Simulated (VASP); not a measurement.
# CrSi6Mo2 (C222) in VASP: single point with PBE

Aim: the single point of CrSi6Mo2 with PBE.

All numbers are computed with VASP 6.6.1; they aren't measurements. Logs are shortened: lines on timing, memory, paths and dates and some standing lists are left out, and cuts for length are marked.

## (1) The cell of the first run

The structure is orthorhombic, space group C222 (No. 21). The conventional cell has a = 4.539 Å, b = 7.933 Å, c = 6.526 Å, α = 90.00°, β = 90.00°, γ = 90.00°. Within 3.3 Å of Cr (site symmetry 222) lie 10 Si at 2.51 to 2.68 Å and 4 Mo at 3.15 Å. Within 3.3 Å of Si (site symmetry 2) lie 9 Si at 2.51 to 3.16 Å and 2 Mo at 2.54 Å and 3 Cr at 2.61 to 2.68 Å. Within 3.3 Å of Si (site symmetry 1) lie 1 Cr at 2.51 Å and 9 Si at 2.51 to 3.19 Å and 4 Mo at 2.60 to 2.64 Å. Within 3.4 Å of Mo (site symmetry 2) lie 10 Si at 2.54 to 2.64 Å and 2 Cr at 3.15 Å and 2 Mo at 3.16 Å.

## (2) Single point, PBE, collinear spin, ferromagnetic start

INCAR

```
ALGO = Normal
EDIFF = 1E-6
ENCUT = 500
GGA = PE
GGA_COMPAT = False
ISIF = 2
ISMEAR = 0
ISPIN = 2
LASPH = True
LCHARG = False
LMAXMIX = 4
LORBIT = 11
LREAL = False
LWAVE = False
MAGMOM = 3 0 0 0 0 0 0 0 0
NBANDS = 46
NELM = 200
PREC = Accurate
SIGMA = 0.1
```

KPOINTS

```
k-points
0
Gamma
  6 6 4
```

POSCAR

```
CrSi6Mo2
1.0
    2.2694795810     -3.9663977553      0.0000000000
    2.2694795810      3.9663977553      0.0000000000
    0.0000000000      0.0000000000      6.5262012748
Cr Si Mo
1 6 2
Direct
    0.5000000000      0.5000000000      0.0000000000
    0.1624144870      0.8375855130      0.0000000000
    0.3308685015      0.1693215714      0.6720761738
    0.8306784286      0.6691314985      0.3279238262
    0.8375855130      0.1624144870      0.0000000000
    0.6691314985      0.8306784286      0.6720761738
    0.1693215714      0.3308685015      0.3279238262
    0.5000000000      0.0000000000      0.3315591457
    0.0000000000      0.5000000000      0.6684408543
```

Potentials or basis: VASP PAW PBE potentials, release 64 (Cr_pv, Si, Mo_sv).

Launch:

```console
cat potpaw_PBE.64/Cr_pv/POTCAR potpaw_PBE.64/Si/POTCAR potpaw_PBE.64/Mo_sv/POTCAR > POTCAR
mpirun -np 1 vasp_std > vasp.out
```

OUTCAR:

```text
EDIFF = 1E-6
   ENCUT = 500
   GGA = PE
   ISIF = 2
   ISMEAR = 0
   ISPIN = 2
   LASPH = True
   LORBIT = 11
   LREAL = False
   NELM = 200
   PREC = Accurate

 ion  position               nearest neighbor table
   1  0.500  0.500  0.000-   3 2.51   4 2.51   6 2.51   7 2.51   2 2.61   5 2.61   2 2.61   5 2.61
                             2 2.68   5 2.68   8 3.15   8 3.15   9 3.15   9 3.15
   2  0.162  0.838  0.000-   3 2.51   4 2.51   8 2.54   9 2.54   5 2.58   1 2.61   1 2.61   5 2.66
                             5 2.66   1 2.68   6 3.10   7 3.10
   3  0.331  0.169  0.672-   1 2.51   2 2.51   7 2.59   8 2.60   6 2.61   6 2.61   9 2.62   9 2.64
                             9 2.64   6 2.68   5 3.10
   4  0.831  0.669  0.328-   1 2.51   2 2.51   6 2.59   9 2.60   7 2.61   7 2.61   8 2.62   8 2.64
                             8 2.64   7 2.68   5 3.10
   5  0.838  0.162  0.000-   6 2.51   7 2.51   8 2.54   9 2.54   2 2.58   1 2.61   1 2.61   2 2.66
                             2 2.66   1 2.68   3 3.10   4 3.10
   6  0.669  0.831  0.672-   1 2.51   5 2.51   4 2.59   8 2.60   3 2.61   3 2.61   9 2.62   9 2.64
                             9 2.64   3 2.68   2 3.10
   7  0.169  0.331  0.328-   1 2.51   5 2.51   3 2.59   9 2.60   4 2.61   4 2.61   8 2.62   8 2.64
                             8 2.64   4 2.68   2 3.10
   8  0.500  0.000  0.332-   2 2.54   5 2.54   3 2.60   6 2.60   4 2.62   7 2.62   4 2.64   7 2.64
                             7 2.64   4 2.64   1 3.15   1 3.15   9 3.16   9 3.16
   9  0.000  0.500  0.668-   2 2.54   5 2.54   4 2.60   7 2.60   6 2.62   3 2.62   6 2.64   3 2.64
                             6 2.64   3 2.64   1 3.15   1 3.15   8 3.16   8 3.16

  LATTYP: Found a base centered orthorhombic cell.
 ALAT       =     4.5389591620
 B/A-ratio  =     1.7477124661
 C/A-ratio  =     1.4378189012

  Lattice vectors:

 A1 = (   2.2694795810,  -3.9663977553,   0.0000000000)
 A2 = (   2.2694795810,   3.9663977553,   0.0000000000)
 A3 = (   0.0000000000,   0.0000000000,   6.5262012748)

Analysis of symmetry for initial positions (statically):
=====================================================================
 Subroutine PRICEL returns:
 Original cell was already a primitive cell.

 Routine SETGRP: Setting up the symmetry group for a
 base centered orthorhombic supercell.

 Subroutine GETGRP returns: Found  4 space group operations
 (whereof  4 operations were pure point group operations)
 out of a pool of  8 trial point group operations.

The static configuration has the point symmetry D_2 .

Analysis of symmetry for dynamics (positions and initial velocities):
=====================================================================
 Subroutine PRICEL returns:
 Original cell was already a primitive cell.

 Routine SETGRP: Setting up the symmetry group for a
 base centered orthorhombic supercell.

 Subroutine GETGRP returns: Found  4 space group operations
 (whereof  4 operations were pure point group operations)
 out of a pool of  8 trial point group operations.

The dynamic configuration has the point symmetry D_2 .

Analysis of structural, dynamic, and magnetic symmetry:
=====================================================================
 Subroutine PRICEL returns:
 Original cell was already a primitive cell.

 Routine SETGRP: Setting up the symmetry group for a
 base centered orthorhombic supercell.

 Subroutine GETGRP returns: Found  4 space group operations
 (whereof  4 operations were pure point group operations)
 out of a pool of  8 trial point group operations.

The overall configuration has the point symmetry D_2 .

 Subroutine INISYM returns: Found  4 space group operations
 (whereof  4 operations are pure point group operations),
 and found     1 'primitive' translations

----------------------------------------------------------------------------------------

                                     Primitive cell

  volume of cell :     117.4933

  direct lattice vectors                    reciprocal lattice vectors
     2.269479581 -3.966397755  0.000000000     0.220314826 -0.126058966  0.000000000
     2.269479581  3.966397755  0.000000000     0.220314826  0.126058966  0.000000000
[... 89 lines left out ...]
 SYSTEM =  unknown system
   PREC   = accura    normal or accurate (medium, high low for compatibility)
   ISTART =      0    job   : 0-new  1-cont  2-samecut
   ICHARG =      2    charge: 1-file 2-atom 10-const
   ISPIN  =      2    spin polarized calculation?
   LNONCOLLINEAR =      F non collinear calculations
   LSORBIT =      F    spin-orbit coupling
   LASPH  =      T    aspherical Exc in radial PAW
   ENCUT  =  500.0 eV  36.75 Ry    6.06 a.u.   8.33  8.33 11.90*2*pi/ulx,y,z
   NELM   =    200;   NELMIN=  2; NELMDL= -5     # of ELM steps
   EDIFF  = 0.1E-05   stopping-criterion for ELM
   LREAL  =      F    real-space projection
   EDIFFG = 0.1E-04   stopping-criterion for IOM
   NSW    =      0    number of steps for IOM
   IBRION =     -1    ionic relax: 0-MD 1-quasi-New 2-CG
   NFREE  =      0    steps in history (QN), initial steepest desc. (CG)
   ISIF   =      2    stress and relaxation
   ISYM   =      2    0-nonsym 1-usesym 2-fastsym
   POTIM  = 0.5000    time-step for ionic-motion
   TEBEG  =    0.0;   TEEND  =   0.0 temperature during run
   PSTRESS=    0.0 pullay stress
   NELECT =      64.0000    total number of electrons
   NUPDOWN=      -1.0000    fix difference up-down
   EMIN   =  10.00;   EMAX   =-10.00  energy-range for DOS
   EFERMI =   0.00;   METHOD = LEGACY
   ISMEAR =     0;   SIGMA  =   0.10  broadening in eV -4-tet -1-fermi 0-gaus
   EFERMI_NEDOS =   21; number of points for ismear=-14 and -15
   IALGO  =     38    algorithm
   IMIX   =      4    mixing-type and parameters
     AMIX     =   0.40;   BMIX     =  1.00
     AMIX_MAG =   1.60;   BMIX_MAG =  1.00
  volume/ion in A,a.u.               =      13.05        88.10
  Fermi-wavevector in a.u.,A,eV,Ry     =   1.336997  2.526558 24.321250  1.787561
  Thomas-Fermi vector in A             =   2.465580
   LORBIT       =     11    0 simple, 1 ext, 2 COOP (PROOUT), +10 PAW based schemes
   GGA     = PE    functional components
   LHFCALC =     F    Hartree Fock is set to
   AEXX    =    0.0000 exact exchange contribution
   IVDW    =     0    specifies the selected vdW correction
   LEPSILON=     F    determine dielectric tensor
   LRPA    =     F    only Hartree local field effects (RPA)
 spin polarized calculation
 Gauss-broadening in eV      SIGMA  =   0.10
  energy-cutoff  :      500.00
  volume of cell :      117.49
 maximum number of plane-waves:      3002
 NGX is ok and might be reduce to    36
   NGX = 17   NGY = 17   NGZ = 23

 number of electron      63.9999995 magnetization      -0.0002915

 number of electron      63.9999995 magnetization       0.0003800

 Free energy of the ion-electron system (eV)
  ---------------------------------------------------
  ext. energy  EPLUGINS =         0.00000000
  ---------------------------------------------------
  free energy    TOTEN  =       -67.64744211 eV

  energy without entropy =      -67.64629285  energy(sigma->0) =      -67.64686748

 E-fermi :  12.4960     XC(G=0): -12.3842

 val. band max:       12.4792000474   @ k =   0.5000   0.5000   0.5000
 cond. band min:      12.5631238938   @ k =   0.5000   0.0000   0.0000
 fundamental gap:      0.0839238464
 Fermi energy:        12.4959599751

 spin component 1

 k-point     1 :       0.0000    0.0000    0.0000
  band No.  band energies     occupation
      1     -48.6155      1.00000
      2     -48.5942      1.00000
      3     -30.8070      1.00000
      4     -30.7291      1.00000
      5     -30.7135      1.00000
      6     -22.8739      1.00000
[... 1117 lines left out ...]
     43      16.3618      0.00000
     44      16.5972      0.00000

 [... further k-points ...]

 spin component 2

 k-point     1 :       0.0000    0.0000    0.0000
  band No.  band energies     occupation
      1     -48.6155      1.00000
      2     -48.5942      1.00000
      3     -30.8069      1.00000
      4     -30.7290      1.00000
      5     -30.7134      1.00000
      6     -22.8739      1.00000
[... 1117 lines left out ...]
     43      16.3618      0.00000
     44      16.5972      0.00000

 [... further k-points ...]

 [bands above 44 left out]

------------------------ aborting loop because EDIFF is reached ----------------------------------------

  FORCE on cell =-STRESS in cart. coord.  units (eV):
  Direction    XX          YY          ZZ          XY          YZ          ZX
  --------------------------------------------------------------------------------------
  -------------------------------------------------------------------------------------
  Total       -0.0051848      0.0175235     -0.0788225      0.0000000      0.0000000      0.0000000
  in kB       -0.0707017      0.2389557     -1.0748499      0.0000000      0.0000000      0.0000000
  external PRESSURE =      -0.3021986 kB  Pullay stress =       0.0000000 kB

 VOLUME and BASIS-vectors are now :
 -----------------------------------------------------------------------------
  energy-cutoff  :      500.00
  volume of cell :      117.49
      direct lattice vectors                 reciprocal lattice vectors
     2.269479581 -3.966397755  0.000000000     0.220314826 -0.126058966  0.000000000
     2.269479581  3.966397755  0.000000000     0.220314826  0.126058966  0.000000000
     0.000000000  0.000000000  6.526201275     0.000000000  0.000000000  0.153228495

 POSITION                                       TOTAL-FORCE (eV/Angst)
 -----------------------------------------------------------------------------------
      2.26948      0.00000      0.00000         0.000000      0.000000     -0.000000
      2.26948      2.67800      0.00000         0.000000      0.034920     -0.000000
      1.13517     -0.64076      4.38610         0.008784     -0.002365      0.032049
      3.40379     -0.64076      2.14010        -0.008784     -0.002365     -0.032049
      2.26948     -2.67800      0.00000         0.000000     -0.034920     -0.000000
      3.40379      0.64076      4.38610        -0.008784      0.002365      0.032049
      1.13517      0.64076      2.14010         0.008784      0.002365     -0.032049
      1.13474     -1.98320      2.16382         0.000000      0.000000      0.038666
      1.13474      1.98320      4.36238         0.000000      0.000000     -0.038666
 -----------------------------------------------------------------------------------
    total drift:                                0.000000      0.000000      0.000000

  FREE ENERGIE OF THE ION-ELECTRON SYSTEM (eV)
  ---------------------------------------------------
  free  energy   TOTEN  =       -67.6474421144 eV

  energy  without entropy=      -67.6462928536  energy(sigma->0) =      -67.64686748

 total charge

# of ion       s       p       d       tot
------------------------------------------
    1        0.270   6.304   4.385  10.959
    2        0.743   0.870   0.000   1.613
    3        0.742   0.878   0.000   1.619
    4        0.742   0.878   0.000   1.619
    5        0.743   0.870   0.000   1.613
    6        0.742   0.878   0.000   1.619
    7        0.742   0.878   0.000   1.619
    8        2.277   6.205   4.221  12.703
    9        2.277   6.205   4.221  12.703
--------------------------------------------------
tot          9.278  23.963  12.827  46.067

 magnetization (x)

# of ion       s       p       d       tot
------------------------------------------
    1        0.000  -0.000   0.000   0.000
    2       -0.000  -0.000   0.000  -0.000
    3       -0.000  -0.000   0.000  -0.000
    4       -0.000  -0.000   0.000  -0.000
    5       -0.000  -0.000   0.000  -0.000
    6       -0.000  -0.000   0.000  -0.000
    7       -0.000  -0.000   0.000  -0.000
    8        0.000   0.000   0.000   0.000
    9        0.000   0.000   0.000   0.000
--------------------------------------------------
tot          0.000  -0.000   0.000   0.000
```

Wall time 14 min (1 thread of AMD EPYC 7R13, shared host); peak memory 0.44 GiB.

What came out:

| Property | Result |
| --- | --- |
| Free energy | -67.6474 eV |
| Pressure | 0.0 GPa |
| Largest force | 0.039 eV/Å |
| Band gap on the k mesh | 0.08 eV, indirect (least direct gap 0.30 eV) |
| Net moment | 0.00 μB per cell |
| Valence electrons inside the program's atomic spheres | Cr 10.96; Si 1.61, 1.62; Mo 12.70 |

Forces on the atoms (eV/Å):
```
Cr   0.000  0.000  0.000
Si   0.000  0.035  0.000
Si   0.009 -0.002  0.032
Si  -0.009 -0.002 -0.032
Si   0.000 -0.035  0.000
Si  -0.009  0.002  0.032
Si   0.009  0.002 -0.032
Mo   0.000  0.000  0.039
Mo   0.000  0.000 -0.039
```

Stress tensor (GPa, compression positive):
```
-0.01  0.00  0.00
 0.00  0.02  0.00
 0.00  0.00 -0.11
```

Caveat: the starting moments collapsed, and a magnetic state may lie lower.
